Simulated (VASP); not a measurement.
# YFeS2 (I222) in VASP: single point with PBEsol

Aim: the single point of YFeS2 with PBEsol.

Everything below comes from runs of VASP 6.6.1. Logs are shortened: lines on timing, memory, paths and dates and some standing lists are left out, and cuts for length are marked.

## (1) The cell of the first run

Symmetry: I222, No. 23, orthorhombic system. Conventional cell: a = 5.006 Å, b = 6.451 Å, c = 10.726 Å, α = 90.00°, β = 90.00°, γ = 90.00°. Within 2.8 Å of S (site symmetry 1) lie 2 Fe at 2.14 to 2.17 Å and 2 Y at 2.58 to 2.61 Å. Within 3.4 Å of Y (site symmetry 2) lie 4 S at 2.58 to 2.61 Å and 1 Fe at 3.00 Å. Within 2.8 Å of Fe (site symmetry 222) lie 4 S at 2.14 Å and 2 Fe at 2.50 Å. Within 2.9 Å of Fe (site symmetry 222) lie 4 S at 2.17 Å and 2 Fe at 2.50 Å.

## (2) Single point, PBEsol

Contents of INCAR:

```
PREC = Accurate
ENCUT = 690
EDIFF = 1E-6
ISMEAR = -1
SIGMA = 0.012
LREAL = F
LASPH = T
NELM = 120
ALGO = Normal
ISIF = 2
LWAVE = F
LCHARG = F
GGA = PS
NBANDS = 49
GGA_COMPAT = F
```

Contents of KPOINTS:

```
regular mesh
0
Gamma
  4 4 4
```

Contents of POSCAR:

```
YFeS2
1.0
    0.0000000000     -0.0000002273      5.0060709447
    6.4514313018      0.0000000000      0.0000000000
    3.2257156509      5.3631623746     -2.5030352289
S Y Fe
4 2 2
Direct
    0.8605453949      0.1036120962      0.2106255879
    0.6499198070      0.8963879038      0.7893744121
    0.1394546051      0.3142376841      0.7893744121
    0.3500801930      0.6857623159      0.2106255879
    0.2796687421      0.7203312579      0.5593374843
    0.7203312579      0.2796687421      0.4406625157
    0.0000000000      0.0000000000      0.0000000000
    0.5000000000      0.0000000000      0.0000000000
```

Potentials or basis: VASP PAW PBE potentials, release 64 (S, Y_sv, Fe_sv).

On the command line:

```
> cat potpaw_PBE.64/S/POTCAR potpaw_PBE.64/Y_sv/POTCAR potpaw_PBE.64/Fe_sv/POTCAR > POTCAR
> mpirun -np 1 vasp_std > vasp.out
```

OUTCAR:

```text
PREC = Accurate
   ENCUT = 690
   EDIFF = 1E-6
   ISMEAR = -1
   LREAL = F
   LASPH = T
   NELM = 120
   ISIF = 2
   GGA = PS

 ion  position               nearest neighbor table
   1  0.861  0.104  0.211-   7 2.14   8 2.17   6 2.58   5 2.61
   2  0.650  0.896  0.789-   7 2.14   8 2.17   5 2.58   6 2.61
   3  0.139  0.314  0.789-   7 2.14   8 2.17   5 2.58   6 2.61
   4  0.350  0.686  0.211-   7 2.14   8 2.17   6 2.58   5 2.61
   5  0.280  0.720  0.559-   2 2.58   3 2.58   1 2.61   4 2.61   7 3.00   6 4.13   6 4.13   6 4.13
                             6 4.13
   6  0.720  0.280  0.441-   1 2.58   4 2.58   2 2.61   3 2.61   7 3.00   5 4.13   5 4.13   5 4.13
                             5 4.13
   7  0.000  0.000  0.000-   4 2.14   2 2.14   3 2.14   1 2.14   8 2.50   8 2.50   6 3.00   5 3.00

   8  0.500  0.000  0.000-   1 2.17   3 2.17   4 2.17   2 2.17   7 2.50   7 2.50

  LATTYP: Found a body centered orthorhombic cell.
 ALAT       =     5.0060709447
 B/A-ratio  =     1.2887215090
 C/A-ratio  =     2.1426633063

  Lattice vectors:

 A1 = (   3.2257156509,  -5.3631623746,   2.5030352289)
 A2 = (  -3.2257156509,  -5.3631621473,  -2.5030357158)
 A3 = (   3.2257156509,   5.3631623746,  -2.5030352289)

Analysis of symmetry for initial positions (statically):
=====================================================================
 Subroutine PRICEL returns:
 Original cell was already a primitive cell.

 Routine SETGRP: Setting up the symmetry group for a
 body centered orthorhombic supercell.

 Subroutine GETGRP returns: Found  4 space group operations
 (whereof  4 operations were pure point group operations)
 out of a pool of  8 trial point group operations.

The static configuration has the point symmetry D_2 .

Analysis of symmetry for dynamics (positions and initial velocities):
=====================================================================
 Subroutine PRICEL returns:
 Original cell was already a primitive cell.

 Routine SETGRP: Setting up the symmetry group for a
 body centered orthorhombic supercell.

 Subroutine GETGRP returns: Found  4 space group operations
 (whereof  4 operations were pure point group operations)
 out of a pool of  8 trial point group operations.

The dynamic configuration has the point symmetry D_2 .

 Subroutine INISYM returns: Found  4 space group operations
 (whereof  4 operations are pure point group operations),
 and found     1 'primitive' translations

----------------------------------------------------------------------------------------

                                     Primitive cell

  volume of cell :     173.2104

  direct lattice vectors                    reciprocal lattice vectors
     0.000000000 -0.000000227  5.006070945     0.000000000  0.093228571  0.199757461
     6.451431302  0.000000000  0.000000000     0.155004363 -0.093228580 -0.000000004
     3.225715651  5.363162375 -2.503035229     0.000000000  0.186457159  0.000000008

  length of vectors
     5.006070945  6.451431302  6.740470123     0.220441851  0.180880957  0.186457159

  position of ions in fractional coordinates (direct lattice)
     0.860545395  0.103612096  0.210625588
     0.649919807  0.896387904  0.789374412
     0.139454605  0.314237684  0.789374412
     0.350080193  0.685762316  0.210625588
     0.279668742  0.720331258  0.559337484
     0.720331258  0.279668742  0.440662516
     0.000000000  0.000000000  0.000000000
     0.500000000  0.000000000  0.000000000

  ion indices of the primitive-cell ions
   primitive index   ion index
                 1           1
                 2           2
                 3           3
                 4           4
                 5           5
                 6           6
                 7           7
                 8           8

----------------------------------------------------------------------------------------

 KPOINTS: regular mesh

Automatic generation of k-mesh.
 Grid dimensions read from file:
 generate k-points for:    4    4    4

 Generating k-lattice:

  Cartesian coordinates                     Fractional coordinates (reciprocal lattice)
     0.000000000  0.023307143  0.049939365     0.250000000  0.000000000  0.000000000
     0.038751091 -0.023307145 -0.000000001     0.000000000  0.250000000 -0.000000000
     0.000000000  0.046614290  0.000000002     0.000000000  0.000000000  0.250000000

  Length of vectors
     0.055110463  0.045220239  0.046614290

  Shift w.r.t. Gamma in fractional coordinates (k-lattice)
     0.000000000  0.000000000  0.000000000

 Subroutine IBZKPT returns following result:
 ===========================================

 Found     18 irreducible k-points:

 Following reciprocal coordinates:
            Coordinates               Weight
  0.000000  0.000000  0.000000      1.000000
  0.250000  0.000000 -0.000000      4.000000
  0.500000  0.000000 -0.000000      2.000000
  0.000000  0.250000  0.000000      4.000000
  0.250000  0.250000  0.000000      4.000000
  0.500000  0.250000  0.000000      8.000000
[... 10 lines left out ...]
  0.250000 -0.250000  0.250000      4.000000
  0.000000  0.000000  0.500000      1.000000
   k-points           NKPTS =     18   k-points in BZ     NKDIM =     18   number of bands    NBANDS=     49
   number of dos      NEDOS =    301   number of ions     NIONS =      8
   total plane-waves  NPLWV = 161280
   dimension x,y,z NGX =    48 NGY =   56 NGZ =   60
   dimension x,y,z NGXF=    96 NGYF=  112 NGZF=  120
   ions per type =               4   2   2
   NGX,Y,Z   is equivalent  to a cutoff of  15.94, 14.43, 14.80 a.u.
   NGXF,Y,Z  is equivalent  to a cutoff of  31.88, 28.86, 29.60 a.u.
 SYSTEM =  unknown system
   PREC   = accura    normal or accurate (medium, high low for compatibility)
   ISTART =      0    job   : 0-new  1-cont  2-samecut
   ICHARG =      2    charge: 1-file 2-atom 10-const
   ISPIN  =      1    spin polarized calculation?
   LNONCOLLINEAR =      F non collinear calculations
   LSORBIT =      F    spin-orbit coupling
   LASPH  =      T    aspherical Exc in radial PAW
   ENCUT  =  690.0 eV  50.71 Ry    7.12 a.u.  10.72 13.82 14.44*2*pi/ulx,y,z
   NELM   =    120;   NELMIN=  2; NELMDL= -5     # of ELM steps
   EDIFF  = 0.1E-05   stopping-criterion for ELM
   LREAL  =      F    real-space projection
   EDIFFG = 0.1E-04   stopping-criterion for IOM
   NSW    =      0    number of steps for IOM
   IBRION =     -1    ionic relax: 0-MD 1-quasi-New 2-CG
   NFREE  =      0    steps in history (QN), initial steepest desc. (CG)
   ISIF   =      2    stress and relaxation
   ISYM   =      2    0-nonsym 1-usesym 2-fastsym
   POTIM  = 0.5000    time-step for ionic-motion
   TEBEG  =    0.0;   TEEND  =   0.0 temperature during run
   PSTRESS=    0.0 pullay stress
   NELECT =      78.0000    total number of electrons
   NUPDOWN=      -1.0000    fix difference up-down
   EMIN   =  10.00;   EMAX   =-10.00  energy-range for DOS
   EFERMI =   0.00;   METHOD = LEGACY
   ISMEAR =    -1;   SIGMA  =   0.01  broadening in eV -4-tet -1-fermi 0-gaus
   EFERMI_NEDOS =   21; number of points for ismear=-14 and -15
   IALGO  =     38    algorithm
   IMIX   =      4    mixing-type and parameters
     AMIX     =   0.40;   BMIX     =  1.00
     AMIX_MAG =   1.60;   BMIX_MAG =  1.00
  volume/ion in A,a.u.               =      21.65       146.11
  Fermi-wavevector in a.u.,A,eV,Ry     =   1.254821  2.371267 21.423395  1.574575
  Thomas-Fermi vector in A             =   2.388607
   LORBIT       =      0    0 simple, 1 ext, 2 COOP (PROOUT), +10 PAW based schemes
   GGA     = PS    functional components
   LHFCALC =     F    Hartree Fock is set to
   AEXX    =    0.0000 exact exchange contribution
   IVDW    =     0    specifies the selected vdW correction
   LEPSILON=     F    determine dielectric tensor
   LRPA    =     F    only Hartree local field effects (RPA)
 non-spin polarized calculation
  energy-cutoff  :      690.00
  volume of cell :      173.21
 maximum number of plane-waves:      7153
 NGX is ok and might be reduce to    48
   NGX = 21   NGY = 27   NGZ = 29

 number of electron      77.9999977 magnetization

 Free energy of the ion-electron system (eV)
  ---------------------------------------------------
  ext. energy  EPLUGINS =         0.00000000
  ---------------------------------------------------
  free energy    TOTEN  =       -57.30095218 eV

  energy without entropy =      -57.29836754  energy(sigma->0) =      -57.29965986

 E-fermi :   5.1903     XC(G=0):  -9.7955

 val. band max:        5.1866722651   @ k =   0.0000   0.0000   0.5000
 cond. band min:       5.2204776076   @ k =   0.2500   0.2500   0.0000
 fundamental gap:      0.0338053424
 Fermi energy:         5.1903186375

 k-point     1 :       0.0000    0.0000    0.0000
  band No.  band energies     occupation
      1     -81.4497      2.00000
      2     -81.3507      2.00000
      3     -47.9550      2.00000
      4     -47.7019      2.00000
      5     -47.6822      2.00000
      6     -47.6144      2.00000
[... 41 lines left out ...]
     48       7.7735      0.00000
     49       8.1632      0.00000

 k-point     2 :       0.2500    0.0000   -0.0000
  band No.  band energies     occupation
      1     -81.4486      2.00000
      2     -81.3518      2.00000
      3     -47.9173      2.00000
      4     -47.7206      2.00000
      5     -47.7011      2.00000
      6     -47.6138      2.00000
[... 41 lines left out ...]
     48       7.9817      0.00000
     49       8.2143      0.00000

 k-point     3 :       0.5000    0.0000   -0.0000
  band No.  band energies     occupation
      1     -81.4473      2.00000
      2     -81.3531      2.00000
      3     -47.8469      2.00000
      4     -47.7917      2.00000
      5     -47.7005      2.00000
      6     -47.6132      2.00000
[... 769 lines left out ...]
     48       8.0308      0.00000
     49       8.2838      0.00000

 k-point    18 :       0.0000    0.0000    0.5000
  band No.  band energies     occupation
      1     -81.4497      2.00000
      2     -81.3506      2.00000
      3     -47.9549      2.00000
      4     -47.7018      2.00000
      5     -47.6822      2.00000
      6     -47.6143      2.00000
[... 41 lines left out ...]
     48       7.9090      0.00000
     49       8.3143      0.00000

------------------------ aborting loop because EDIFF is reached ----------------------------------------

  FORCE on cell =-STRESS in cart. coord.  units (eV):
  Direction    XX          YY          ZZ          XY          YZ          ZX
  --------------------------------------------------------------------------------------
  -------------------------------------------------------------------------------------
  Total       -0.1872316     -0.2075193     -0.2185614      0.0000000      0.0000000      0.0000000
  in kB       -1.7318715     -1.9195302     -2.0216689      0.0000000      0.0000000      0.0000000
  external PRESSURE =      -1.8910235 kB  Pullay stress =       0.0000000 kB

 VOLUME and BASIS-vectors are now :
 -----------------------------------------------------------------------------
  energy-cutoff  :      690.00
  volume of cell :      173.21
      direct lattice vectors                 reciprocal lattice vectors
     0.000000000 -0.000000227  5.006070945     0.000000000  0.093228571  0.199757461
     6.451431302  0.000000000  0.000000000     0.155004363 -0.093228580 -0.000000004
     3.225715651  5.363162375 -2.503035229     0.000000000  0.186457159  0.000000008

 POSITION                                       TOTAL-FORCE (eV/Angst)
 -----------------------------------------------------------------------------------
      1.34786      1.12962      3.78075        -0.015592     -0.017394      0.000864
      8.32928      4.23354      1.27771         0.015592      0.017394      0.000864
      4.57358      4.23354     -1.27771        -0.015592      0.017394     -0.000864
      5.10357      1.12962      1.22532         0.015592     -0.017394     -0.000864
      6.45143      2.99982      0.00000         0.000000     -0.014958     -0.000000
      3.22572      2.36334      2.50304         0.000000      0.014958      0.000000
      0.00000      0.00000      0.00000         0.000000     -0.000000     -0.000000
      0.00000     -0.00000      2.50304         0.000000      0.000000      0.000000
 -----------------------------------------------------------------------------------
    total drift:                                0.000000      0.000000     -0.000002

  FREE ENERGIE OF THE ION-ELECTRON SYSTEM (eV)
  ---------------------------------------------------
  free  energy   TOTEN  =       -57.3009521818 eV

  energy  without entropy=      -57.2983675421  energy(sigma->0) =      -57.29965986
```

It took 7.6 min on 1 thread of Intel Xeon Platinum 8259CL at 2.50GHz (Skylake/Cascade Lake), shared host; peak memory 0.52 GiB.

What came out:

| Item | Value |
| --- | --- |
| Free energy | -57.3010 eV |
| Pressure | -0.2 GPa |
| Largest force | 0.023 eV/Å |
| Band gap on the k mesh | zero (bands 39 and 40 overlap by 0.49 eV) |

Forces in eV/Å, atoms in the order of the input:
```
S   -0.016 -0.017  0.001
S    0.016  0.017  0.001
S   -0.016  0.017 -0.001
S    0.016 -0.017 -0.001
Y    0.000 -0.015  0.000
Y    0.000  0.015  0.000
Fe   0.000  0.000  0.000
Fe   0.000  0.000  0.000
```

Levels at points of the mesh, in eV from the Fermi level:
```csv
k point,band 37,band 38,band 39,band 40,band 41,band 42
"(0.00, 0.00, 0.00)",-0.60,-0.47,-0.32,-0.23,0.59,0.70
"(0.50, 0.00, 0.00)",-0.80,-0.40,0.12,0.30,0.42,0.51
"(0.00, 0.50, 0.00)",-0.48,-0.31,-0.24,-0.17,0.22,0.78
"(0.50, 0.50, 0.00)",-0.67,-0.37,0.17,0.47,0.60,0.63
"(0.00, 0.00, 0.50)",-0.62,-0.62,-0.14,0.00,0.28,0.90
```

Caveat: the PAW data sets were made with another functional, which shifts forces and pressure a little; the run has no spin polarisation.

The gap in the log of VASP goes by the Fermi energy; the results here count the filled bands.